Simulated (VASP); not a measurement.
# MoS2 (R3m) in VASP: relaxation of cell and atoms with r2SCAN+rVV10

Aim: the relaxation of cell and atoms of MoS2 with r2SCAN+rVV10.

Everything below comes from runs of VASP 6.6.1. Logs are shortened: lines on timing, memory, paths and dates and some standing lists are left out, and cuts for length are marked.

## (1) The cell of the first run

Symmetry: R3m, No. 160, trigonal system. The conventional cell has a = 3.153 Å, b = 3.153 Å, c = 17.987 Å, α = 90.00°, β = 90.00°, γ = 120.00°. Within 3.2 Å of Mo (site symmetry 3m) lie 6 S at 2.40 Å and 6 Mo at 3.15 Å. Within 3.2 Å of S (site symmetry 3m) lie 3 Mo at 2.40 Å and 7 S at 3.13 to 3.15 Å. S (site symmetry 3m) has 3 Mo at 2.40 Å and 7 S at 3.13 to 3.15 Å within 3.2 Å.

## (2) Relaxation of cell and atoms, r2SCAN+rVV10

Contents of POSCAR:

```
MoS2
1.0
    1.5765667655      0.9102312465      5.9956016439
   -1.5765667655      0.9102312465      5.9956016439
    0.0000000000     -1.8204624929      5.9956016439
Mo S
1 2
Direct
    0.0000825539      0.0000825539      0.0000825539
    0.2465283137      0.2465283137      0.2465283137
    0.4203891324      0.4203891324      0.4203891324
```

Contents of INCAR.step1:

```
PREC = Accurate ; ENCUT = 580
ISMEAR = -1 ; SIGMA = 0.02
LREAL = F ; LASPH = T
NELM = 120 ; GGA = PE
ALGO = Normal ; EDIFF = 1E-5
LWAVE = T ; LCHARG = F
GGA_COMPAT = F ; IBRION = 2
ISIF = 3 ; EDIFFG = -0.005
NELMIN = 4 ; NSW = 100
KPAR = 8
```

Contents of INCAR.step2:

```
PREC = Accurate ; ENCUT = 580
EDIFF = 1E-7 ; ISMEAR = -1
SIGMA = 0.02 ; LREAL = F
LASPH = T ; NELM = 120
ALGO = Normal ; ISIF = 3
LWAVE = F ; LCHARG = F
METAGGA = R2SCAN ; LMIXTAU = T
LUSE_VDW = T ; IVDW_NL = 2
BPARAM = 11.95 ; CPARAM = 0.0093
IBRION = 2 ; NSW = 80
EDIFFG = -0.005 ; ISTART = 1
GGA_COMPAT = F ; NELMIN = 4
KPAR = 8
```

Contents of KPOINTS:

```
Automatic mesh
0
Gamma
  8 8 8
```

Potentials or basis: VASP PAW PBE potentials, release 64 (Mo_sv, S).

The run is started by

```bash
cat potpaw_PBE.64/Mo_sv/POTCAR potpaw_PBE.64/S/POTCAR > POTCAR
cp INCAR.step1 INCAR
mpirun -np 8 vasp_std > vasp.out
cp INCAR.step2 INCAR
mpirun -np 8 vasp_std > vasp.out
```

OUTCAR:

```text
PREC = Accurate
   ENCUT = 580
   EDIFF = 1E-7
   ISMEAR = -1
   LREAL = F
   LASPH = T
   NELM = 120
   ISIF = 3
   METAGGA = R2SCAN
   IVDW_NL = 2
   BPARAM = 11.95
   IBRION = 2
   NSW = 80
   EDIFFG = -0.005
   ISTART = 1
   NELMIN = 4

 ion  position               nearest neighbor table
   1  0.000  0.000  0.000-   2 2.40   2 2.40   2 2.40   3 2.40   3 2.40   3 2.40
   2  0.247  0.247  0.247-   1 2.40   1 2.40   1 2.40
   3  0.420  0.420  0.420-   1 2.40   1 2.40   1 2.40

  LATTYP: Found a trigonal (rhomboedric) cell.
 ALAT       =     6.2658856326
 COS(alpha) =     0.8733836462

  Lattice vectors:

 A1 = (   1.5765667655,   0.9102312465,   5.9956016439)
 A2 = (  -1.5765667655,   0.9102312465,   5.9956016439)
 A3 = (   0.0000000000,  -1.8204624929,   5.9956016439)

Analysis of symmetry for initial positions (statically):
=====================================================================
 Subroutine PRICEL returns:
 Original cell was already a primitive cell.

 Routine SETGRP: Setting up the symmetry group for a
 trigonal (rhombohedral) supercell.

 Subroutine GETGRP returns: Found  6 space group operations
 (whereof  6 operations were pure point group operations)
 out of a pool of 12 trial point group operations.

The static configuration has the point symmetry C_3v.

Analysis of symmetry for dynamics (positions and initial velocities):
=====================================================================
 Subroutine PRICEL returns:
 Original cell was already a primitive cell.

 Routine SETGRP: Setting up the symmetry group for a
 trigonal (rhombohedral) supercell.

 Subroutine GETGRP returns: Found  6 space group operations
 (whereof  6 operations were pure point group operations)
 out of a pool of 12 trial point group operations.

The dynamic configuration has the point symmetry C_3v.

 Subroutine INISYM returns: Found  6 space group operations
 (whereof  6 operations are pure point group operations),
 and found     1 'primitive' translations

----------------------------------------------------------------------------------------

                                     Primitive cell

  volume of cell :      51.6236

  direct lattice vectors                    reciprocal lattice vectors
     1.576566765  0.910231246  5.995601644     0.317144831  0.183103653  0.055596311
    -1.576566765  0.910231246  5.995601644    -0.317144831  0.183103653  0.055596311
     0.000000000 -1.820462493  5.995601644     0.000000000 -0.366207307  0.055596311

  length of vectors
     6.265885633  6.265885633  6.265885633     0.370403485  0.370403485  0.370403485

  position of ions in fractional coordinates (direct lattice)
     0.000082554  0.000082554  0.000082554
     0.246528314  0.246528314  0.246528314
     0.420389132  0.420389132  0.420389132

  ion indices of the primitive-cell ions
   primitive index   ion index
                 1           1
                 2           2
                 3           3

----------------------------------------------------------------------------------------

 KPOINTS: Automatic mesh

Automatic generation of k-mesh.
 Grid dimensions read from file:
 generate k-points for:    8    8    8

 Generating k-lattice:

  Cartesian coordinates                     Fractional coordinates (reciprocal lattice)
     0.039643104  0.022887957  0.006949539     0.125000000  0.000000000  0.000000000
    -0.039643104  0.022887957  0.006949539     0.000000000  0.125000000  0.000000000
     0.000000000 -0.045775913  0.006949539     0.000000000  0.000000000  0.125000000

  Length of vectors
     0.046300436  0.046300436  0.046300436

  Shift w.r.t. Gamma in fractional coordinates (k-lattice)
     0.000000000  0.000000000  0.000000000

 Subroutine IBZKPT returns following result:
 ===========================================

 Found     65 irreducible k-points:

 Following reciprocal coordinates:
            Coordinates               Weight
  0.000000  0.000000  0.000000      1.000000
  0.125000  0.000000  0.000000      6.000000
  0.250000  0.000000  0.000000      6.000000
  0.375000  0.000000  0.000000      6.000000
  0.500000  0.000000  0.000000      3.000000
  0.125000  0.125000  0.000000      6.000000
[... 16 lines left out ...]
  0.250000  0.125000  0.125000      6.000000
  0.375000  0.125000  0.125000      6.000000
 [... further k-points ...]
   k-points           NKPTS =     65   k-points in BZ     NKDIM =     65   number of bands    NBANDS=     17
   number of dos      NEDOS =    301   number of ions     NIONS =      3
   total plane-waves  NPLWV = 125000
   dimension x,y,z NGX =    50 NGY =   50 NGZ =   50
   dimension x,y,z NGXF=   100 NGYF=  100 NGZF=  100
   ions per type =               1   2
   NGX,Y,Z   is equivalent  to a cutoff of  13.27, 13.27, 13.27 a.u.
   NGXF,Y,Z  is equivalent  to a cutoff of  26.53, 26.53, 26.53 a.u.
 SYSTEM =  unknown system
   PREC   = accura    normal or accurate (medium, high low for compatibility)
   ISTART =      1    job   : 0-new  1-cont  2-samecut
   ICHARG =      0    charge: 1-file 2-atom 10-const
   ISPIN  =      1    spin polarized calculation?
   LNONCOLLINEAR =      F non collinear calculations
   LSORBIT =      F    spin-orbit coupling
   LASPH  =      T    aspherical Exc in radial PAW
   ENCUT  =  580.0 eV  42.63 Ry    6.53 a.u.  12.30 12.30 12.30*2*pi/ulx,y,z
   NELM   =    120;   NELMIN=  4; NELMDL=  0     # of ELM steps
   EDIFF  = 0.1E-06   stopping-criterion for ELM
   LREAL  =      F    real-space projection
   EDIFFG = -.5E-02   stopping-criterion for IOM
   NSW    =     80    number of steps for IOM
   IBRION =      2    ionic relax: 0-MD 1-quasi-New 2-CG
   NFREE  =      1    steps in history (QN), initial steepest desc. (CG)
   ISIF   =      3    stress and relaxation
   ISYM   =      2    0-nonsym 1-usesym 2-fastsym
   POTIM  = 0.5000    time-step for ionic-motion
   TEBEG  =    0.0;   TEEND  =   0.0 temperature during run
   PSTRESS=    0.0 pullay stress
   NELECT =      26.0000    total number of electrons
   NUPDOWN=      -1.0000    fix difference up-down
   EMIN   =  10.00;   EMAX   =-10.00  energy-range for DOS
   EFERMI =   0.00;   METHOD = LEGACY
   ISMEAR =    -1;   SIGMA  =   0.02  broadening in eV -4-tet -1-fermi 0-gaus
   EFERMI_NEDOS =   21; number of points for ismear=-14 and -15
   IALGO  =     38    algorithm
   IMIX   =      4    mixing-type and parameters
     AMIX     =   0.40;   BMIX     =  1.00
     AMIX_MAG =   1.60;   BMIX_MAG =  1.00
  volume/ion in A,a.u.               =      17.21       116.12
  Fermi-wavevector in a.u.,A,eV,Ry     =   1.302517  2.461399 23.082954  1.696549
  Thomas-Fermi vector in A             =   2.433579
   LORBIT       =      0    0 simple, 1 ext, 2 COOP (PROOUT), +10 PAW based schemes
   METAGGA = R2SCAN    functional components
   LHFCALC =     F    Hartree Fock is set to
   AEXX    =    0.0000 exact exchange contribution
   IVDW_NL    =     2    kernel type
   BPARAM     =11.9500
   IVDW    =     0    specifies the selected vdW correction
   LEPSILON=     F    determine dielectric tensor
   LRPA    =     F    only Hartree local field effects (RPA)
 conjugate gradient relaxation of ions
 non-spin polarized calculation
  energy-cutoff  :      580.00
  volume of cell :       51.62
 maximum number of plane-waves:      1656
 NGX is ok and might be reduce to    50

--------------------------------------- Ionic step        1  -------------------------------------------

 number of electron      25.9999999 magnetization

 Free energy of the ion-electron system (eV)
  ---------------------------------------------------
  ext. energy  EPLUGINS =         0.00000000
  ---------------------------------------------------
  free energy    TOTEN  =       -44.53059285 eV

  energy without entropy =      -44.53059285  energy(sigma->0) =      -44.53059285

------------------------ aborting loop because EDIFF is reached ----------------------------------------

  FORCE on cell =-STRESS in cart. coord.  units (eV):
  Direction    XX          YY          ZZ          XY          YZ          ZX
  --------------------------------------------------------------------------------------
  -------------------------------------------------------------------------------------
  Total        0.8335760      0.8335760      0.3457774      0.0000000      0.0000000      0.0000000
  in kB       25.8706701     25.8706701     10.7314657      0.0000000      0.0000000      0.0000000
  external PRESSURE =      20.8242686 kB  Pullay stress =       0.0000000 kB
[... 92 lines left out ...]
  FREE ENERGIE OF THE ION-ELECTRON SYSTEM (eV)
  ---------------------------------------------------
  free  energy   TOTEN  =       -44.5377053113 eV

  energy  without entropy=      -44.5377053113  energy(sigma->0) =      -44.53770531

[... ionic steps 4 to 12 ...]

--------------------------------------- Ionic step       13  -------------------------------------------

 number of electron      26.0000001 magnetization

------------------------ aborting loop because EDIFF is reached ----------------------------------------

  FORCE on cell =-STRESS in cart. coord.  units (eV):
  Direction    XX          YY          ZZ          XY          YZ          ZX
  --------------------------------------------------------------------------------------
  -------------------------------------------------------------------------------------
  Total       -0.0031976     -0.0031976     -0.0069376      0.0000000     -0.0000000      0.0000000
  in kB       -0.0946586     -0.0946586     -0.2053710      0.0000000     -0.0000000      0.0000000
  external PRESSURE =      -0.1315627 kB  Pullay stress =       0.0000000 kB
[... 59 lines left out ...]
  energy  without entropy=      -44.5490212908  energy(sigma->0) =      -44.54902129

--------------------------------------- Ionic step       15  -------------------------------------------

 number of electron      26.0000001 magnetization

 Free energy of the ion-electron system (eV)
  ---------------------------------------------------
  ext. energy  EPLUGINS =         0.00000000
  ---------------------------------------------------
  free energy    TOTEN  =       -44.54902851 eV

  energy without entropy =      -44.54902851  energy(sigma->0) =      -44.54902851

 E-fermi :   7.6501     XC(G=0): -11.4825

 val. band max:        7.2904336689   @ k =   0.5000   0.5000   0.5000
 cond. band min:       8.4267223218   @ k =  -0.2500   0.1250  -0.0000
 fundamental gap:      1.1362886529
 Fermi energy:         7.6500748718

 k-point     1 :       0.0000    0.0000    0.0000
  band No.  band energies     occupation
      1     -56.2356      2.00000
      2     -29.6564      2.00000
      3     -29.4361      2.00000
      4     -29.4361      2.00000
      5      -8.3972      2.00000
      6      -6.6646      2.00000
[... 9 lines left out ...]
     16       9.8195      0.00000
     17       9.8195      0.00000
[... 443 lines left out ...]
      1     -56.2143      2.00000
      2     -29.6431      2.00000
      3     -29.6142      2.00000
      4     -29.4833      2.00000
      5      -7.4511      2.00000
      6      -6.4737      2.00000
[... 9 lines left out ...]
     16       9.9734      0.00000
     17      10.4591      0.00000

 [... further k-points ...]

------------------------ aborting loop because EDIFF is reached ----------------------------------------

  FORCE on cell =-STRESS in cart. coord.  units (eV):
  Direction    XX          YY          ZZ          XY          YZ          ZX
  --------------------------------------------------------------------------------------
  -------------------------------------------------------------------------------------
  Total        0.0006638      0.0006638     -0.0003595      0.0000000     -0.0000000      0.0000000
  in kB        0.0196513      0.0196513     -0.0106433      0.0000000     -0.0000000      0.0000000
  external PRESSURE =       0.0095531 kB  Pullay stress =       0.0000000 kB
[... 18 lines left out ...]
  FREE ENERGIE OF THE ION-ELECTRON SYSTEM (eV)
  ---------------------------------------------------
  free  energy   TOTEN  =       -44.5490285116 eV

  energy  without entropy=      -44.5490285116  energy(sigma->0) =      -44.54902851

 reached required accuracy - stopping structural energy minimisation
```

Wall time 79 min (8 MPI ranks of Intel Xeon Platinum 8375C at 2.90GHz (Ice Lake), shared host); peak memory 0.89 GiB.

Results:

- Free energy: -44.5490 eV
- Relaxed volume: 18.04 Å³/atom
- Relaxed cell: a = 6.456 Å, b = 6.456 Å, c = 6.456 Å, α = 28.49°, β = 28.49°, γ = 28.49°
- Space group after relaxing (to 0.1 Å): R3m (No. 160)
- Energy gained by relaxing: 6.1 meV/atom
- Ionic steps: 15
- Pressure after relaxing: 0.0 GPa
- Band gap on the k mesh: 1.14 eV (least direct gap 2.11 eV)

The path:
```
step  energy change (eV)  largest force (eV/Å)  pressure (GPa)  volume (Å³)
   1              0.0000                0.1352            2.08        51.62
   2             -0.0026                0.4090           -2.33        53.31
   3             -0.0071                0.2886           -0.44        52.55
   4             -0.0103                0.0149            0.37        52.78
   5             -0.0105                0.0514            0.20        52.73
   6             -0.0130                0.0395            0.16        52.95
   7             -0.0176                0.0194            0.12        53.61
   8             -0.0157                0.0862            0.28        54.92
   9             -0.0184                0.0481            0.21        54.12
  10             -0.0184                0.0450            0.20        54.06
  11             -0.0172                0.1722           -0.92        54.39
  12             -0.0184                0.0085           -0.01        54.12
  13             -0.0184                0.0080           -0.01        54.12
  14             -0.0184                0.0199            0.03        54.11
  15             -0.0184                0.0012            0.00        54.12
```

Final structure:
```yaml
crystal:
  lattice:
    - [1.58864, 0.91720, 6.19020]
    - [-1.58864, 0.91720, 6.19020]
    - [0.00000, -1.83440, 6.19020]
  atoms:
    - { symbol: Mo, position: [0.00009, 0.00009, 0.00009] }
    - { symbol: S, position: [0.24974, 0.24974, 0.24974] }
    - { symbol: S, position: [0.41717, 0.41717, 0.41717] }
```

Caveat: the PAW data sets were made with another functional, which shifts forces and pressure a little. r2SCAN opens gaps a little over a GGA but as a rule still falls short of measured ones.
